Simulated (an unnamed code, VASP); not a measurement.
**OsSe in VASP and in the unnamed code**

INCAR

```
PREC = Accurate
ENCUT = 520
EDIFF = 1E-7
ISMEAR = 0
SIGMA = 0.05
LREAL = False
LASPH = True
NELM = 150
ALGO = Normal
ISIF = 2
LWAVE = False
LCHARG = False
ISPIN = 2
MAGMOM = 0.05 0
LORBIT = 11
LMAXMIX = 4
GGA = PE
NBANDS = 18
```

KPOINTS

```
regular mesh
0
Gamma
  10 10 10
```

POSCAR

```
OsSe
1.0
    0.0000000000      2.7546421506      2.7546421506
    2.7546421506      0.0000000000      2.7546421506
    2.7546421506      2.7546421506      0.0000000000
Os Se
1 1
Direct
    0.0000000000      0.0000000000      0.0000000000
    0.2863023560      0.2136976440      0.2863023560
```

Input for the unnamed code:

```yaml
crystal:
  lattice:
    - [0.0, 2.7546421506, 2.7546421506]
    - [2.7546421506, 0.0, 2.7546421506]
    - [2.7546421506, 2.7546421506, 0.0]
  atoms:
    - { symbol: Os, position: [0.0, 0.0, 0.0], spin: 0.05 }
    - { symbol: Se, position: [0.286302356, 0.213697644, 0.286302356] }
basis:
  ecutwfc: 420
  ecutrho_ratio: 4
kpoints:
  mp_grid: { grid: [10, 10, 10] }
hamiltonian:
  xc: pbe
scf:
  occupations: { method: gaussian, width: 0.05 }
  lower_state_search: "off"
output:
  forces: true
  stress: true
  eigenvalues: true
  populations: true
magnetization:
  spin_polarized: true
checkpoint:
  read: start.run
  write: ck
  compress: false
  write_wavefunctions: false
  write_every: 100000
```

Alike in both runs: task single point; functional PBE; k mesh 10 × 10 × 10; occupations gaussian, width 0.05 eV; collinear spin.

|  | VASP | unnamed code |
| --- | --- | --- |
| version | VASP 6.6.1 | unnamed code |
| potentials or method | VASP PAW PBE potentials, release 64 (Os, Se) | scalar-relativistic, plane waves, PAW |
| plane-wave cutoff (eV) | 520 | 420 |
| valence electrons in the cell | 14 | 32 |

|  | VASP | unnamed code | unnamed code less VASP |
| --- | --- | --- | --- |
| gap on the k mesh at the Fermi level (eV) | none | none | - |
| pressure (GPa) | 4.2 | 3.5 | -0.71 |
| traceless stress, the component that is largest in VASP (GPa) | -12.66 | -12.21 | +0.451 |
| rms of the force components (eV/Å) | 1.824 | 1.784 | -0.0393 |
| net moment per atom (μB) | 0.00 | 0.00 | 0.000 |

Atom by atom the forces differ by 0.039 eV/Å (rms over components). A gap of «none» marks a metal or a gap that the smearing closes. VASP's potentials hold 14 valence electrons a cell and the unnamed code's 32, so a difference there can come from the potentials and not from the codes. The unnamed code's warnings: seeded moment not kept.

Neither program's run includes spin-orbit coupling.

Cost of the runs:

- unnamed code: 5.9 s of wall time on 2 threads of an AMD EPYC 9R45 (Zen 5), started by `dft run input.yaml --threads 2 --pin off --max-ram 2662MiB --backend cpu --events-out ev --progress --plain --runs-dir out`.

Each time is that of a single run on a host shared with other jobs, which can slow it. A run may also have computed things that aren't shown. The unnamed code was a development build. These times show the scale of the cost.
